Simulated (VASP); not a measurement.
# TaN (P-6m2) in VASP: notebook, part 2 of 2

VASP 6.6.1. Earlier steps stand in the parts before.

## (4) Vibrations by perturbation theory, PBE (10.70 Å³/atom)

This run uses another cell than the first one, of 10.70 Å³/atom.

INCAR reads:

```
SYSTEM = TaN
ALGO = Normal
EDIFF = 1E-8
ENCUT = 520
GGA = PE
IBRION = 8
ISIF = 2
ISMEAR = -1
LASPH = .TRUE.
LCHARG = .TRUE.
LREAL = .FALSE.
LWAVE = .FALSE.
NELM = 60
NSW = 1
PREC = Accurate
SIGMA = 0.15
```

KPOINTS reads:

```
k-points
0
G
  18 18 14
  0 0 0
```

POSCAR reads:

```
TaN
1.0
    2.9294843486      0.0000000000      0.0000000000
   -1.4647421743      2.5370078658      0.0000000000
    0.0000000000      0.0000000000      2.8802346043
Ta N
1 1
Direct
    0.3333333333      0.6666666667      0.5000000000
    0.0000000000      0.0000000000      0.0000000000
```

Potentials or basis: VASP PAW PBE potentials, release 64 (Ta_pv, N).

Launch:

```
$ cat potpaw_PBE.64/Ta_pv/POTCAR potpaw_PBE.64/N/POTCAR > POTCAR
$ mpirun -np 1 vasp_std > vasp.out
```

OUTCAR:

```text
SYSTEM = TaN
   EDIFF = 1E-8
   ENCUT = 520
   GGA = PE
   IBRION = 8
   ISIF = 2
   ISMEAR = -1
   LASPH = .TRUE.
   LREAL = .FALSE.
   NELM = 60
   NSW = 1
   PREC = Accurate

 ion  position               nearest neighbor table
   1  0.333  0.667  0.500-   2 2.22   2 2.22   2 2.22   2 2.22   2 2.22   2 2.22
   2  0.000  0.000  0.000-   1 2.22   1 2.22   1 2.22   1 2.22   1 2.22   1 2.22

  LATTYP: Found a hexagonal cell.
 ALAT       =     2.9294843486
 C/A-ratio  =     0.9831882548

  Lattice vectors:

 A1 = (   2.9294843486,   0.0000000000,   0.0000000000)
 A2 = (  -1.4647421743,   2.5370078658,   0.0000000000)
 A3 = (   0.0000000000,   0.0000000000,   2.8802346043)

Analysis of symmetry for initial positions (statically):
=====================================================================
 Subroutine PRICEL returns:
 Original cell was already a primitive cell.

 Routine SETGRP: Setting up the symmetry group for a
 hexagonal supercell.

 Subroutine GETGRP returns: Found 12 space group operations
 (whereof 12 operations were pure point group operations)
 out of a pool of 24 trial point group operations.

The static configuration has the point symmetry D_3h.

Analysis of symmetry for dynamics (positions and initial velocities):
=====================================================================
 Subroutine PRICEL returns:
 Original cell was already a primitive cell.

 Routine SETGRP: Setting up the symmetry group for a
 hexagonal supercell.

 Subroutine GETGRP returns: Found 12 space group operations
 (whereof 12 operations were pure point group operations)
 out of a pool of 24 trial point group operations.

The dynamic configuration has the point symmetry D_3h.

 Subroutine INISYM returns: Found 12 space group operations
 (whereof 12 operations are pure point group operations),
 and found     1 'primitive' translations

----------------------------------------------------------------------------------------

                                     Primitive cell

  volume of cell :      21.4063

  direct lattice vectors                    reciprocal lattice vectors
     2.929484349  0.000000000  0.000000000     0.341357004  0.197082558  0.000000000
    -1.464742174  2.537007866  0.000000000     0.000000000  0.394165116  0.000000000
     0.000000000  0.000000000  2.880234604     0.000000000  0.000000000  0.347193940

  length of vectors
     2.929484349  2.929484349  2.880234604     0.394165116  0.394165116  0.347193940

  position of ions in fractional coordinates (direct lattice)
     0.333333333  0.666666667  0.500000000
     0.000000000  0.000000000  0.000000000

  ion indices of the primitive-cell ions
   primitive index   ion index
[... 140 lines left out ...]
      8       5.3771      2.00000
      9      10.6026      0.00000
     10      11.9308      0.00000
     11      11.9308      0.00000
     12      12.3662      0.00000
[... 331 lines left out ...]
 k-point    24 :       0.3889    0.1111    0.0000
  band No.  band energies     occupation
      1     -27.2267      2.00000
      2     -26.5435      2.00000
      3     -26.3587      2.00000
      4      -7.1753      2.00000
      5       0.2121      2.00000
      6       3.1464      2.00000
      7       4.0501      2.00000
      8       6.0252      2.00000
      9      10.6535      0.00000
     10      11.4209      0.00000
     11      12.9395      0.00000
     12      14.4214      0.00000

 [... further k-points ...]

------------------------ aborting loop because EDIFF is reached ----------------------------------------

  FORCE on cell =-STRESS in cart. coord.  units (eV):
  Direction    XX          YY          ZZ          XY          YZ          ZX
  --------------------------------------------------------------------------------------
  -------------------------------------------------------------------------------------
  Total        1.0396083      1.0396083      1.0631333      0.0000000     -0.0000000      0.0000000
  in kB       77.8107231     77.8107231     79.5714821      0.0000000     -0.0000000      0.0000000
  external PRESSURE =      78.3976428 kB  Pullay stress =       0.0000000 kB

 VOLUME and BASIS-vectors are now :
 -----------------------------------------------------------------------------
  energy-cutoff  :      520.00
  volume of cell :       21.41
      direct lattice vectors                 reciprocal lattice vectors
     2.929484349  0.000000000  0.000000000     0.341357004  0.197082558  0.000000000
    -1.464742174  2.537007866  0.000000000     0.000000000  0.394165116  0.000000000
     0.000000000  0.000000000  2.880234604     0.000000000  0.000000000  0.347193940

 POSITION                                       TOTAL-FORCE (eV/Angst)
 -----------------------------------------------------------------------------------
     -0.00000      1.69134      1.44012        -0.000000     -0.000000      0.000000
      0.00000      0.00000      0.00000         0.000000      0.000000      0.000000
 -----------------------------------------------------------------------------------
    total drift:                                0.000000     -0.000000     -0.000000

  FREE ENERGIE OF THE ION-ELECTRON SYSTEM (eV)
  ---------------------------------------------------
  free  energy   TOTEN  =       -22.4375261012 eV

  energy  without entropy=      -22.4282972940  energy(sigma->0) =      -22.43291170

[... ionic steps 2 to 3 ...]

--------------------------------------- Ionic step        4  -------------------------------------------

------------------------ aborting loop because EDIFF is reached ----------------------------------------
[... 11 lines left out ...]
[... ionic steps 8 to 8 ...]

--------------------------------------- Ionic step        9  -------------------------------------------

 Free energy of the ion-electron system (eV)
  ---------------------------------------------------
  ---------------------------------------------------
  free energy    TOTEN  =        -0.23519632 eV

  energy without entropy =       -0.23519632

------------------------ aborting loop because EDIFF is reached ----------------------------------------

 INTERNAL STRAIN TENSOR  FOR ION    2  DIRECTION 3   (eV/Angst):
 -----------------------------------------------------------------------------
     0.00320  0.00000  0.00000
     0.00000  0.00320  0.00000
     0.00000 -0.00000  0.00737

 INTERNAL STRAIN TENSOR FOR ION    2 for displacements in x,y,z  (eV/Angst):
          X           Y           Z          XY          YZ          ZX
  --------------------------------------------------------------------------------
  x     0.00000     0.00000     0.00000    -2.13593     0.00000     0.00000
  y    -2.13593     2.13593     0.00000     0.00000     0.00000     0.00000
  z     0.00000     0.00000     0.00000     0.00000     0.00000     0.00000

 SECOND DERIVATIVES (NOT SYMMETRIZED)
 ------------------------------------
               1X          1Y          1Z          2X          2Y          2Z
  1X   -13.513663    0.000000    0.000000   13.513663    0.000000    0.000000
  1Y     0.000000  -13.513663    0.000000   -0.000000   13.513663    0.000000
  1Z     0.000000    0.000000  -14.801722   -0.000000    0.000000   14.801722
  2X    13.513357    0.000000    0.000000  -13.513357    0.000000    0.000000
  2Y     0.000000   13.513357    0.000000    0.000000  -13.513357    0.000000
  2Z     0.000000    0.000000   14.799784   -0.000000    0.000000  -14.799784

 Eigenvectors and eigenvalues of the dynamical matrix
 ----------------------------------------------------

   1 f  =   16.683399 THz   104.824890 2PiTHz  556.498304 cm-1    68.996965 meV
             X         Y         Z           dx          dy          dz
     -0.000000  1.691339  1.440117    -0.000000    0.000000   -0.268007
      0.000000  0.000000  0.000000     0.000000   -0.000000    0.963417
[... 21 lines left out ...]
   6 f/i=    0.000282 THz     0.001772 2PiTHz    0.009407 cm-1     0.001166 meV
             X         Y         Z           dx          dy          dz
     -0.000000  1.691339  1.440117     0.000000   -0.000000    0.963417
      0.000000  0.000000  0.000000    -0.000000   -0.000000    0.268007

--------------------------------------------------------------------------------------------------------

 ELASTIC MODULI CONTR FROM IONIC RELAXATION (kBar)
 Direction    XX          YY          ZZ          XY          YZ          ZX
 --------------------------------------------------------------------------------
 XX         -13.2373     13.2373      0.0000      0.0000      0.0000      0.0000
 YY          13.2373    -13.2373      0.0000     -0.0000      0.0000      0.0000
 ZZ           0.0000      0.0000      0.0000      0.0000      0.0000      0.0000
 XY           0.0000     -0.0000      0.0000    -13.2373      0.0000      0.0000
 YZ           0.0000      0.0000      0.0000      0.0000      0.0000      0.0000
 ZX           0.0000      0.0000      0.0000      0.0000      0.0000      0.0000
 --------------------------------------------------------------------------------
```

OSZICAR:

```text
N       E                     dE             d eps       ncg     rms          rms(c)
DAV:   1     0.896422683754E+02    0.89642E+02   -0.92693E+03  7104   0.141E+03
DAV:   2    -0.213097655190E+02   -0.11095E+03   -0.10494E+03  8168   0.341E+02
[... 86 lines left out ...]
RMM:   7    -0.235192787952E+00    0.13755E-04   -0.10478E-06 19098   0.439E-03    0.463E-04
RMM:   8    -0.235198734600E+00   -0.59466E-05   -0.21080E-07 19940   0.174E-03    0.243E-04
RMM:   9    -0.235196896595E+00    0.18380E-05   -0.36852E-08 19891   0.605E-04    0.525E-05
RMM:  10    -0.235196355799E+00    0.54080E-06   -0.14264E-08 21465   0.197E-04    0.161E-05
RMM:  11    -0.235196320614E+00    0.35185E-07   -0.33996E-09 21544   0.474E-05    0.565E-06
RMM:  12    -0.235196323480E+00   -0.28650E-08   -0.24438E-09 20346   0.173E-05    0.119E-06
 Linear response finished
```

It took 9.3 min on 1 thread of Intel Xeon 6975P-C (Granite Rapids), shared host; peak memory 0.79 GiB.

What came out:

```
Highest phonon frequency at Γ : 556 cm⁻¹
```

Phonon frequencies in cm⁻¹ (negative: imaginary):
| q point | frequencies |
| --- | --- |
| (0.000, 0.000, 0.000) | 0 0 0 532 532 556 |

Caveat: the cell stands under pressure or tension, which shifts response properties; spin-orbit coupling is left out, which moves the levels of the heavy elements.

## (5) Elastic constants, PBE

INCAR reads:

```
SYSTEM = TaN
PREC = Accurate
ENCUT = 600
EDIFF = 1E-8
ISMEAR = -1
SIGMA = 0.15
LREAL = .FALSE.
LASPH = .TRUE.
NELM = 100
ALGO = Fast
ISIF = 3
LWAVE = .FALSE.
LCHARG = .FALSE.
GGA = PE
NBANDS = 15
IBRION = 6
NFREE = 2
POTIM = 0.015
NSW = 1
```

KPOINTS reads:

```
regular mesh
0
G
  18 18 14
  0 0 0
```

POSCAR reads:

```
TaN
1.0
    2.9081724431      0.0000000000      0.0000000000
   -1.4540862216      2.5185512143      0.0000000000
    0.0000000000      0.0000000000      2.8629060904
Ta N
1 1
Direct
    0.3333333333      0.6666666667      0.5000000000
    0.0000000000      0.0000000000      0.0000000000
```

Potentials or basis: VASP PAW PBE potentials, release 64 (Ta_pv, N).

Launch:

```
$ cat potpaw_PBE.64/Ta_pv/POTCAR potpaw_PBE.64/N/POTCAR > POTCAR
$ mpirun -np 1 vasp_std > vasp.out
```

OUTCAR:

```text
SYSTEM = TaN
   PREC = Accurate
   ENCUT = 600
   EDIFF = 1E-8
   ISMEAR = -1
   LREAL = .FALSE.
   LASPH = .TRUE.
   NELM = 100
   ISIF = 3
   GGA = PE
   IBRION = 6
   NFREE = 2
   POTIM = 0.015
   NSW = 1

 ion  position               nearest neighbor table
   1  0.333  0.667  0.500-   2 2.21   2 2.21   2 2.21   2 2.21   2 2.21   2 2.21
   2  0.000  0.000  0.000-   1 2.21   1 2.21   1 2.21   1 2.21   1 2.21   1 2.21

  LATTYP: Found a hexagonal cell.
 ALAT       =     2.9081724431
 C/A-ratio  =     0.9844347770

  Lattice vectors:

 A1 = (   2.9081724431,   0.0000000000,   0.0000000000)
 A2 = (  -1.4540862216,   2.5185512143,   0.0000000000)
 A3 = (   0.0000000000,   0.0000000000,   2.8629060904)

Analysis of symmetry for initial positions (statically):
[... 856 lines left out ...]
  x    -0.00000     0.00000     0.00000     3.17502     0.00000     0.00000
  y     3.17502    -3.17502     0.00000     0.00000     0.00000     0.00000
  z     0.00000     0.00000     0.00000     0.00000    -0.00000    -0.00000

 INTERNAL STRAIN TENSOR FOR ION    2 for displacements in x,y,z  (eV/Angst):
          X           Y           Z          XY          YZ          ZX
  --------------------------------------------------------------------------------
  x     0.00000    -0.00000    -0.00000    -3.16991     0.00000     0.00000
  y    -3.16991     3.16991     0.00000    -0.00000     0.00000     0.00000
  z     0.00000     0.00000     0.00000     0.00000     0.00000     0.00000

 Eigenvectors and eigenvalues of the dynamical matrix
 ----------------------------------------------------

   1 f  =   17.466822 THz   109.747281 2PiTHz  582.630478 cm-1    72.236940 meV
             X         Y         Z           dx          dy          dz
     -0.000000  1.679034  1.431453     0.000000    0.000000   -0.267991
      0.000000  0.000000  0.000000     0.000000   -0.000000    0.963421
[... 21 lines left out ...]
   6 f/i=    0.000482 THz     0.003029 2PiTHz    0.016080 cm-1     0.001994 meV
             X         Y         Z           dx          dy          dz
     -0.000000  1.679034  1.431453    -0.248180    0.930899   -0.000000
      0.000000  0.000000  0.000000    -0.069043    0.258973   -0.000000

--------------------------------------------------------------------------------------------------------

 ELASTIC MODULI CONTR FROM IONIC RELAXATION (kBar)
 Direction    XX          YY          ZZ          XY          YZ          ZX
 --------------------------------------------------------------------------------
 XX         -53.4284     53.4284      0.0000      0.0000     -0.0000     -0.0000
 YY          53.4284    -53.4284      0.0000      0.0000      0.0000      0.0000
 ZZ           0.0000      0.0000     -0.0000     -0.0000     -0.0000     -0.0000
 XY           0.0000      0.0000     -0.0000    -53.4284     -0.0000     -0.0000
 YZ          -0.0000      0.0000     -0.0000     -0.0000     -0.0000     -0.0000
 ZX          -0.0000      0.0000     -0.0000     -0.0000     -0.0000     -0.0000
 --------------------------------------------------------------------------------

 TOTAL ELASTIC MODULI (kBar)
 Direction    XX          YY          ZZ          XY          YZ          ZX
 --------------------------------------------------------------------------------
 XX        7156.3189   2335.5251   1790.9438     -0.0000      0.0000      0.0000
 YY        2335.5251   7156.3189   1790.9438     -0.0000      0.0000      0.0000
 ZZ        1790.9438   1790.9438   8967.1759     -0.0000     -0.0000      0.0000
 XY          -0.0000     -0.0000     -0.0000   2410.3969     -0.0000     -0.0000
 YZ           0.0000      0.0000     -0.0000     -0.0000   2700.8715     -0.0000
 ZX          -0.0000     -0.0000      0.0000     -0.0000     -0.0000   2700.8703
 --------------------------------------------------------------------------------
```

OSZICAR:

```text
N       E                     dE             d eps       ncg     rms          rms(c)
DAV:   1     0.997579698306E+02    0.99758E+02   -0.95469E+03  8880   0.126E+03
DAV:   2    -0.216963557394E+02   -0.12145E+03   -0.11424E+03 10637   0.335E+02
DAV:   3    -0.249073787204E+02   -0.32110E+01   -0.31905E+01 10203   0.512E+01
[... 260 lines left out ...]
RMM:   4    -0.224054174781E+02   -0.42589E-05   -0.10714E-04 13780   0.961E-02    0.173E-02
RMM:   5    -0.224054184019E+02   -0.92388E-06   -0.11643E-05 13795   0.347E-02    0.608E-03
RMM:   6    -0.224054185598E+02   -0.15791E-06   -0.13120E-06 13831   0.119E-02    0.253E-03
RMM:   7    -0.224054185772E+02   -0.17389E-07   -0.22313E-07 13758   0.500E-03    0.539E-04
RMM:   8    -0.224054185850E+02   -0.77598E-08   -0.32068E-08 11320   0.187E-03
  21 F= -.22405419E+02 E0= -.22400833E+02  d E =-.917052E-02
```

stdout:

```text
POSCAR found type information on POSCAR TaN
 POSCAR found :  2 types and       2 ions
 scaLAPACK will be used
 LDA part: xc-table for (Slater+PW92), standard interpolation
 POSCAR, INCAR and KPOINTS ok, starting setup
 FFT: planning ... GRIDC
 FFT: planning ... GRID_SOFT
 FFT: planning ... GRID
 WAVECAR not read
 entering main loop
 Found     4 degrees of freedom:
 Adding 6 more for cell shape distortion
 Finite differences POTIM= 0.01500 DOF=  10
 bond charge predicted
 Finite differences progress:
 bond charge predicted
 Finite differences progress:
 bond charge predicted
 Finite differences progress:
 bond charge predicted
 Finite differences progress:
 bond charge predicted
 Finite differences progress:
 bond charge predicted
 Finite differences progress:
 bond charge predicted
 Finite differences progress:
 bond charge predicted
 Finite differences progress:
 bond charge predicted
 Finite differences progress:
 bond charge predicted
 Finite differences progress:
 bond charge predicted
 Finite differences progress:
 bond charge predicted
 Finite differences progress:
 bond charge predicted
 Finite differences progress:
 bond charge predicted
 Finite differences progress:
 bond charge predicted
 Finite differences progress:
 bond charge predicted
 Finite differences progress:
 bond charge predicted
 Finite differences progress:
 bond charge predicted
 Finite differences progress:
 bond charge predicted
 Finite differences progress:
 bond charge predicted
 Finite differences progress:
```

Wall time 80 min (1 thread of Oxide Virtual Turin-like, shared host); peak memory 0.88 GiB.

What came out:

```yaml
Voigt_bulk_modulus: 406 GPa
Highest_phonon_frequency_at_Γ: 583 cm⁻¹
```

Phonon frequencies in cm⁻¹ (negative: imaginary):
```csv
q point,frequencies
"(0.000, 0.000, 0.000)",0 0 0 549 549 583
```

Elastic tensor in Voigt notation (GPa, in the Cartesian axes of the cell as first typed):
```
731 249 195   0   0   0
249 731 195   0   0   0
195 195 912   0   0   0
  0   0   0 270   0   0
  0   0   0   0 270   0
  0   0   0   0   0 241
```

Clamped-ion elastic tensor (GPa):
```
737 244 195   0   0   0
244 737 195   0   0   0
195 195 912   0   0   0
  0   0   0 270   0   0
  0   0   0   0 270   0
  0   0   0   0   0 246
```

On the elastic constants: the cell is under a pressure of 15.7 GPa, the mean of the first three numbers on the first "in kB" line of OUTCAR. That line isn't among those quoted here. VASP's IBRION = 6 tables leave the pressure out of the nine constants of the upper-left block (C11, C12, …, C33). This is a convention, and it matters only for a stressed cell: the moduli and the test of stability need the slopes of stress against strain, which include it. So 15.7 GPa was added to those nine, and the others, such as C44, are unchanged. That makes C11 731 GPa in place of 716, and the Voigt bulk modulus 406 GPa in place of 390. The table in the OUTCAR excerpt is as VASP printed it.

Caveat: the cell is under stress, which shifts elastic constants; spin-orbit coupling is left out, which moves the levels of the heavy elements.
